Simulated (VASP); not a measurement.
# TaAs (I4_1md) in VASP: notebook

Runs on TaAs. Level: LDA. Tasks: relaxation of cell and atoms, single point.

All numbers are computed with VASP 6.6.1; they aren't measurements. Logs are shortened: lines on timing, memory, paths and dates and some standing lists are left out, and cuts for length are marked.

### 1 The cell of the first run

It takes space group I4_1md (No. 109, tetragonal). Conventional cell: a = 3.405 Å, b = 3.405 Å, c = 11.511 Å, α = 90.00°, β = 90.00°, γ = 90.00°. Ta (site symmetry 2mm) has 6 As at 2.58 to 2.59 Å and 8 Ta at 3.34 to 3.40 Å within 3.5 Å. As (site symmetry 2mm) has 6 Ta at 2.58 to 2.59 Å and 8 As at 3.34 to 3.40 Å within 3.5 Å.

### 2 Relaxation of cell and atoms, LDA

The input, INCAR:

```
SYSTEM = TaAs
PREC = Accurate
ENCUT = 600
EDIFF = 1E-6
ISMEAR = 0
SIGMA = 0.05
LREAL = .FALSE.
LASPH = .TRUE.
NELM = 80
ALGO = Normal
ISIF = 3
LWAVE = .FALSE.
LCHARG = .FALSE.
IBRION = 2
NSW = 50
EDIFFG = -0.01
```

The input, KPOINTS:

```
regular mesh
0
G
  16 16 16
  0 0 0
```

The input, POSCAR:

```
TaAs
1.0
   -1.7024917476      1.7024917476      5.7554287865
    1.7024917476     -1.7024917476      5.7554287865
    1.7024917476      1.7024917476     -5.7554287865
Ta As
2 2
Direct
    0.5002991926      1.0002991926      0.5000000000
    0.7502991926      0.7502991926      0.0000000000
    0.0823002274      0.5823002274      0.5000000000
    0.3323002274      0.3323002274      0.0000000000
```

Potentials or basis: VASP PAW LDA potentials, release 64 (Ta_pv, As).

The run is started by

```
> cat potpaw_LDA.64/Ta_pv/POTCAR potpaw_LDA.64/As/POTCAR > POTCAR
> mpirun -np 1 vasp_std > vasp.out
```

OUTCAR:

```text
SYSTEM = TaAs
   PREC = Accurate
   ENCUT = 600
   EDIFF = 1E-6
   ISMEAR = 0
   LREAL = .FALSE.
   LASPH = .TRUE.
   NELM = 80
   ISIF = 3
   IBRION = 2
   NSW = 50
   EDIFFG = -0.01

 ion  position               nearest neighbor table
   1  0.500  0.000  0.500-   4 2.58   4 2.58   3 2.59   3 2.59   3 2.59   3 2.59   2 3.34   2 3.34
                             2 3.34   2 3.34
   2  0.750  0.750  0.000-   3 2.58   3 2.58   4 2.59   4 2.59   4 2.59   4 2.59   1 3.34   1 3.34
                             1 3.34   1 3.34
   3  0.082  0.582  0.500-   2 2.58   2 2.58   1 2.59   1 2.59   1 2.59   1 2.59
   4  0.332  0.332  0.000-   1 2.58   1 2.58   2 2.59   2 2.59   2 2.59   2 2.59

  LATTYP: Found a body centered tetragonal cell.
 ALAT       =     3.4049834952
 C/A-ratio  =     3.3805912978

  Lattice vectors:

 A1 = (  -1.7024917476,   1.7024917476,   5.7554287865)
 A2 = (   1.7024917476,  -1.7024917476,   5.7554287865)
 A3 = (   1.7024917476,   1.7024917476,  -5.7554287865)

Analysis of symmetry for initial positions (statically):
=====================================================================
 Subroutine PRICEL returns:
 Original cell was already a primitive cell.

 Routine SETGRP: Setting up the symmetry group for a
 body centered tetragonal supercell.

 Subroutine GETGRP returns: Found  8 space group operations
 (whereof  4 operations were pure point group operations)
 out of a pool of 16 trial point group operations.

The static configuration has the point symmetry C_2v.
 The point group associated with its full space group is C_4v.

Analysis of symmetry for dynamics (positions and initial velocities):
=====================================================================
 Subroutine PRICEL returns:
 Original cell was already a primitive cell.

 Routine SETGRP: Setting up the symmetry group for a
 body centered tetragonal supercell.

 Subroutine GETGRP returns: Found  8 space group operations
 (whereof  4 operations were pure point group operations)
 out of a pool of 16 trial point group operations.

The dynamic configuration has the point symmetry C_2v.
 The point group associated with its full space group is C_4v.

 Subroutine INISYM returns: Found  8 space group operations
 (whereof  4 operations are pure point group operations),
 and found     1 'primitive' translations

----------------------------------------------------------------------------------------
[... 105 lines left out ...]
   POTIM  = 0.5000    time-step for ionic-motion
   TEBEG  =    0.0;   TEEND  =   0.0 temperature during run
   PSTRESS=    0.0 pullay stress
   NELECT =      32.0000    total number of electrons
   NUPDOWN=      -1.0000    fix difference up-down
   EMIN   =  10.00;   EMAX   =-10.00  energy-range for DOS
   EFERMI =   0.00;   METHOD = LEGACY
   ISMEAR =     0;   SIGMA  =   0.05  broadening in eV -4-tet -1-fermi 0-gaus
   EFERMI_NEDOS =   21; number of points for ismear=-14 and -15
   IALGO  =     38    algorithm
   IMIX   =      4    mixing-type and parameters
     AMIX     =   0.40;   BMIX     =  1.00
     AMIX_MAG =   1.60;   BMIX_MAG =  1.00
  volume/ion in A,a.u.               =      16.68       112.58
  Fermi-wavevector in a.u.,A,eV,Ry     =   1.281412  2.421518 22.341008  1.642018
  Thomas-Fermi vector in A             =   2.413784
   LORBIT       =      0    0 simple, 1 ext, 2 COOP (PROOUT), +10 PAW based schemes
   GGA     = CA    functional components
   LHFCALC =     F    Hartree Fock is set to
   AEXX    =    0.0000 exact exchange contribution
   IVDW    =     0    specifies the selected vdW correction
   LEPSILON=     F    determine dielectric tensor
   LRPA    =     F    only Hartree local field effects (RPA)
 conjugate gradient relaxation of ions
 non-spin polarized calculation
 Gauss-broadening in eV      SIGMA  =   0.05
  energy-cutoff  :      600.00
  volume of cell :       66.73
 maximum number of plane-waves:      2252
 NGX is ok and might be reduce to    50

--------------------------------------- Ionic step        1  -------------------------------------------

 number of electron      32.0000001 magnetization

 Free energy of the ion-electron system (eV)
  ---------------------------------------------------
  ext. energy  EPLUGINS =         0.00000000
  ---------------------------------------------------
  free energy    TOTEN  =       -38.95457491 eV

  energy without entropy =      -38.95411983  energy(sigma->0) =      -38.95434737

------------------------ aborting loop because EDIFF is reached ----------------------------------------

  FORCE on cell =-STRESS in cart. coord.  units (eV):
  Direction    XX          YY          ZZ          XY          YZ          ZX
  --------------------------------------------------------------------------------------
  -------------------------------------------------------------------------------------
  Total        0.5152577      0.5152577      0.4303780      0.0000000      0.0000000      0.0000000
  in kB       12.3716418     12.3716418     10.3336317      0.0000000      0.0000000      0.0000000
  external PRESSURE =      11.6923051 kB  Pullay stress =       0.0000000 kB
[... 63 lines left out ...]
--------------------------------------- Ionic step        3  -------------------------------------------

 number of electron      32.0000001 magnetization

 Free energy of the ion-electron system (eV)
  ---------------------------------------------------
  ext. energy  EPLUGINS =         0.00000000
  ---------------------------------------------------
  free energy    TOTEN  =       -38.95597379 eV

  energy without entropy =      -38.95551517  energy(sigma->0) =      -38.95574448

 E-fermi :   7.2867     XC(G=0): -12.2323

 val. band max:        7.2811214320   @ k =  -0.1875   0.3125   0.1875
 cond. band min:       7.2897151207   @ k =  -0.1250  -0.4375   0.1250
 fundamental gap:      0.0085936887
 Fermi energy:         7.2867304121

 k-point     1 :       0.0000    0.0000    0.0000
  band No.  band energies     occupation
      1     -27.4291      2.00000
      2     -27.3673      2.00000
      3     -27.3673      2.00000
      4     -27.2017      2.00000
      5     -27.2017      2.00000
      6     -27.1412      2.00000
[... 541 lines left out ...]
     19       9.8644      0.00000
     20      10.2684      0.00000

 [... further k-points ...]

------------------------ aborting loop because EDIFF is reached ----------------------------------------

  FORCE on cell =-STRESS in cart. coord.  units (eV):
  Direction    XX          YY          ZZ          XY          YZ          ZX
  --------------------------------------------------------------------------------------
  -------------------------------------------------------------------------------------
  Total       -0.0030884     -0.0030884      0.0016526      0.0000000      0.0000000      0.0000000
  in kB       -0.0737311     -0.0737311      0.0394520      0.0000000      0.0000000      0.0000000
  external PRESSURE =      -0.0360034 kB  Pullay stress =       0.0000000 kB
[... 19 lines left out ...]
  FREE ENERGIE OF THE ION-ELECTRON SYSTEM (eV)
  ---------------------------------------------------
  free  energy   TOTEN  =       -38.9559737932 eV

  energy  without entropy=      -38.9555151744  energy(sigma->0) =      -38.95574448

 reached required accuracy - stopping structural energy minimisation
```

OSZICAR:

```text
N       E                     dE             d eps       ncg     rms          rms(c)
DAV:   1     0.258635553584E+03    0.25864E+03   -0.18420E+04 13960   0.174E+03
[... 24 lines left out ...]
DAV:   1    -0.389762757767E+02   -0.26281E-01   -0.66932E-01 13992   0.843E+00    0.122E+00
DAV:   2    -0.389597448586E+02    0.16531E-01   -0.34206E-02 14008   0.163E+00    0.454E-01
DAV:   3    -0.389561802881E+02    0.35646E-02   -0.11344E-02 17100   0.878E-01    0.126E-01
DAV:   4    -0.389560562358E+02    0.12405E-03   -0.19494E-03 17608   0.223E-01    0.602E-02
DAV:   5    -0.389560468391E+02    0.93966E-05   -0.16911E-03 17316   0.270E-01    0.962E-02
DAV:   6    -0.389559743595E+02    0.72480E-04   -0.31934E-04 17156   0.104E-01    0.164E-02
DAV:   7    -0.389559737135E+02    0.64601E-06   -0.21367E-05 18916   0.249E-02    0.256E-03
DAV:   8    -0.389559737932E+02   -0.79734E-07   -0.76681E-07 10304   0.549E-03
   3 F= -.38955974E+02 E0= -.38955744E+02  d E =-.139888E-02
```

CONTCAR:

```text
TaAs
   1.00000000000000
    -1.7059405872301934    1.7059405872301934    5.7651672695453824
     1.7059405872301934   -1.7059405872301934    5.7651672695453824
     1.7059405872301934    1.7059405872301934   -5.7651672695453824
  Ta              As
     2     2
Direct
     0.5003103885434206    0.0003103885434206    0.5000000000000000
     0.7503103885434206    0.7503103885434206    0.0000000000000000
     0.0822890314565734    0.5822890314565734    0.5000000000000000
     0.3322890314565733    0.3322890314565733    0.0000000000000000

  0.00000000E+00  0.00000000E+00  0.00000000E+00
  0.00000000E+00  0.00000000E+00  0.00000000E+00
  0.00000000E+00  0.00000000E+00  0.00000000E+00
  0.00000000E+00  0.00000000E+00  0.00000000E+00
```

Wall time 29 min (1 thread of AMD EPYC 9R45 (Zen 5), shared host); peak memory 0.68 GiB.

What came out:

```yaml
Free_energy: -38.9560 eV
Relaxed_volume: 16.78 Å³/atom
Relaxed_cell: a = 6.250 Å, b = 6.250 Å, c = 6.250 Å, α = 148.32°, β = 148.32°, γ = 45.42°
Space_group_after_relaxing_to_0.1_Å: I4_1md (No. 109)
Energy_gained_by_relaxing: 0.3 meV/atom
Ionic_steps: 3
Pressure_after_relaxing: 0.0 GPa
Largest_force_after_relaxing: 0.004 eV/Å
Band_gap_on_the_k_mesh: zero (bands 16 and 17 overlap by 0.05 eV)
```

Forces on the atoms (eV/Å):
```
Ta   0.000  0.000  0.004
Ta   0.000  0.000  0.004
As   0.000  0.000 -0.004
As   0.000  0.000 -0.004
```

The path:
```csv
step,energy change (eV),largest force (eV/Å),pressure (GPa),volume (Å³)
1,0.0000,0.0081,1.17,66.73
2,0.0046,0.0052,-2.36,67.91
3,-0.0014,0.0037,0.00,67.11
```

Final structure:
```
Ta As
1.0
    -1.70594    1.70594    5.76517
     1.70594   -1.70594    5.76517
     1.70594    1.70594   -5.76517
Ta As
2 2
Direct
  0.50031 0.00031 0.50000
  0.75031 0.75031 0.00000
  0.08229 0.58229 0.50000
  0.33229 0.33229 0.00000
```

Caveat: spin-orbit coupling is left out, which moves the levels of the heavy elements.

### 3 Single point, LDA

This run uses another cell than the first one, of 17.40 Å³/atom.

The input, INCAR:

```
ALGO = Normal ; EDIFF = 1E-6
ENCUT = 520 ; GGA = CA
ISIF = 2 ; ISMEAR = 0
LASPH = T ; LCHARG = F
LREAL = F ; LWAVE = F
NBANDS = 24 ; NELM = 80
PREC = Accurate ; SIGMA = 0.05
```

The input, KPOINTS:

```
k-points
0
Gamma
  16 16 16
```

The input, POSCAR:

```
TaAs
1.0
   -1.7218133622      1.7218133622      5.8679415361
    1.7218133622     -1.7218133622      5.8679415361
    1.7218133622      1.7218133622     -5.8679415361
Ta As
2 2
Direct
    0.5000249295      1.0000249295      0.5000000000
    0.7500249295      0.7500249295      0.0000000000
    0.0825744905      0.5825744905      0.5000000000
    0.3325744905      0.3325744905      0.0000000000
```

Potentials or basis: VASP PAW LDA potentials, release 64 (Ta_pv, As).

The run is started by

```
> cat potpaw_LDA.64/Ta_pv/POTCAR potpaw_LDA.64/As/POTCAR > POTCAR
> mpirun -np 1 vasp_std > vasp.out
```

It took 15 min on 1 thread of Intel Xeon Platinum 8488C (Sapphire Rapids), shared host; peak memory 0.66 GiB.

Results (log left out):

```
Free energy            : -38.9030 eV
Pressure               : -6.6 GPa
Largest force          : 0.004 eV/Å
Band gap on the k mesh : zero (bands 16 and 17 overlap by 0.08 eV)
```

Forces on the atoms (eV/Å):
```
Ta   0.000  0.000  0.004
Ta   0.000  0.000  0.004
As   0.000  0.000 -0.004
As   0.000  0.000 -0.004
```

Stress tensor (GPa, compression positive):
```
-6.50  0.00  0.00
 0.00 -6.50  0.00
 0.00  0.00 -6.77
```

Levels at points of the mesh, in eV from the Fermi level:
| k point | band 13 | band 14 | band 15 | band 16 | band 17 | band 18 | band 19 | band 20 |
| --- | --- | --- | --- | --- | --- | --- | --- | --- |
| (0.00, 0.00, 0.00) | -2.33 | -1.95 | -1.61 | -1.61 | 0.89 | 1.54 | 2.32 | 3.09 |
| (0.50, 0.00, 0.00) | -2.43 | -2.27 | -1.58 | -0.27 | 0.12 | 1.35 | 2.22 | 2.42 |
| (0.50, 0.50, 0.00) | -3.16 | -3.16 | -1.06 | -1.06 | 2.77 | 2.77 | 3.03 | 3.03 |
| (0.50, 0.50, 0.50) | -2.78 | -2.78 | -0.87 | -0.87 | 1.20 | 1.20 | 2.25 | 2.25 |

Caveat: the cell stands under tension; spin-orbit coupling is left out, which moves the levels of the heavy elements.

### 4 Single point, LDA, collinear spin

The input, INCAR:

```
SYSTEM = TaAs
ALGO = Normal
EDIFF = 1E-6
ENCUT = 520
ISIF = 2
ISMEAR = 0
ISPIN = 2
KPAR = 4
LASPH = .TRUE.
LCHARG = .TRUE.
LMAXMIX = 4
LORBIT = 11
LREAL = .FALSE.
LVHAR = .TRUE.
LWAVE = .FALSE.
MAGMOM = 1 1 1 1 0 0 0 0
NBANDS = 46
NELM = 150
PREC = Accurate
SIGMA = 0.05
```

The input, KPOINTS:

```
k-points
0
G
  10 10 4
  0 0 0
```

The input, POSCAR:

```
TaAs
1.0
    3.4049834952      0.0000000000      0.0000000000
    0.0000000000      3.4049834952      0.0000000000
    0.0000000000      0.0000000000     11.5108575731
Ta As
4 4
Direct
    0.5000000000      0.0000000000      0.5002991926
    0.0000000000      0.0000000000      0.7502991926
    1.0000000000      0.5000000000      1.0002991926
    0.5000000000      0.5000000000      1.2502991926
    0.5000000000      0.0000000000      0.0823002274
    0.0000000000      0.0000000000      0.3323002274
    1.0000000000      0.5000000000      0.5823002274
    0.5000000000      0.5000000000      0.8323002274
```

The run is started by

```
> cat potpaw_LDA.64/Ta_pv/POTCAR potpaw_LDA.64/As/POTCAR > POTCAR
> mpirun -np 4 vasp_std > vasp.out
```

Wall time 2.8 min (4 MPI ranks of Oxide Virtual Turin-like, shared host); peak memory 0.57 GiB.

It converged, with:

| Quantity | Value |
| --- | --- |
| Free energy | -77.8975 eV |
| Pressure | 1.2 GPa |
| Largest force | 0.012 eV/Å |
| Band gap on the k mesh | 0.03 eV |
| Net moment | 0.00 μB per cell |
| Valence electrons inside the program's atomic spheres | Ta 8.93; As 3.00 |

Forces on the atoms (eV/Å):
```
Ta   0.000  0.000  0.012
Ta   0.000  0.000  0.012
Ta   0.000  0.000  0.012
Ta   0.000  0.000  0.012
As   0.000  0.000 -0.012
As   0.000  0.000 -0.012
As   0.000  0.000 -0.012
As   0.000  0.000 -0.012
```

Stress tensor (GPa, compression positive):
```
1.17 0.00 0.00
0.00 1.17 0.00
0.00 0.00 1.29
```

Levels at points of the mesh, in eV from the valence-band top:
Spin up:
| k point | band 29 | band 30 | band 31 | band 32 | band 33 | band 34 | band 35 | band 36 |
| --- | --- | --- | --- | --- | --- | --- | --- | --- |
| (0.00, 0.00, 0.00) | -1.59 | -1.59 | -0.80 | -0.80 | 0.97 | 1.31 | 1.31 | 1.69 |
| (0.50, 0.00, 0.00) | -1.71 | -1.71 | 0.00 | 0.00 | 0.03 | 0.03 | 1.72 | 1.72 |
| (0.50, 0.50, 0.00) | -1.03 | -1.03 | -1.03 | -1.03 | 2.98 | 2.98 | 2.98 | 2.98 |
| (0.00, 0.00, 0.50) | -1.16 | -1.16 | -1.16 | -1.16 | 1.07 | 1.07 | 1.57 | 1.57 |
| (0.50, 0.00, 0.50) | -1.57 | -1.57 | -0.15 | -0.15 | 0.17 | 0.17 | 1.50 | 1.50 |
| (0.50, 0.50, 0.50) | -1.03 | -1.03 | -1.03 | -1.03 | 2.99 | 2.99 | 2.99 | 2.99 |
Spin down:
```csv
k point,band 30,band 31,band 32,band 33,band 34,band 35
"(0.00, 0.00, 0.00)",-1.59,-0.80,-0.80,0.97,1.31,1.31
"(0.50, 0.00, 0.00)",-1.71,0.00,0.00,0.03,0.03,1.72
"(0.50, 0.50, 0.00)",-1.03,-1.03,-1.03,2.98,2.98,2.98
"(0.00, 0.00, 0.50)",-1.16,-1.16,-1.16,1.07,1.07,1.57
"(0.50, 0.00, 0.50)",-1.57,-0.15,-0.15,0.17,0.17,1.50
"(0.50, 0.50, 0.50)",-1.03,-1.03,-1.03,2.99,2.99,2.99
```

Caveat: spin-orbit coupling is left out, which moves the levels of the heavy elements. A k mesh can miss the band edges.

### 5 The runs side by side

| task | spin | cell | k mesh | cutoff (eV) | gap on the mesh (eV) | pressure (GPa) |
| --- | --- | --- | --- | --- | --- | --- |
| relaxation of cell and atoms | off | relaxed from a = 6.239 Å, angles 148.3, 148.3, 45.4°, 4 atoms, atomic positions A | 16 × 16 × 16 | 600 | none | 0.0 |
| single point | off | a = 6.353 Å, angles 148.6, 148.6, 45.1°, 4 atoms, atomic positions B | 16 × 16 × 16 | 520 | none | -6.6 |
| single point | collinear | a = 3.405, b = 3.405, c = 11.511 Å, 8 atoms, atomic positions C | 10 × 10 × 4 | 520 | 0.03 | 1.2 |

Alike in all rows: level LDA; potentials or basis VASP PAW LDA potentials, release 64 (Ta_pv, As); smearing gaussian 0.05 eV.

Caveats: spin-orbit coupling is left out, which moves the levels of the heavy elements; the cell stands under tension (at least some runs).

Absolute energies hang on the potentials; compare differences alone.
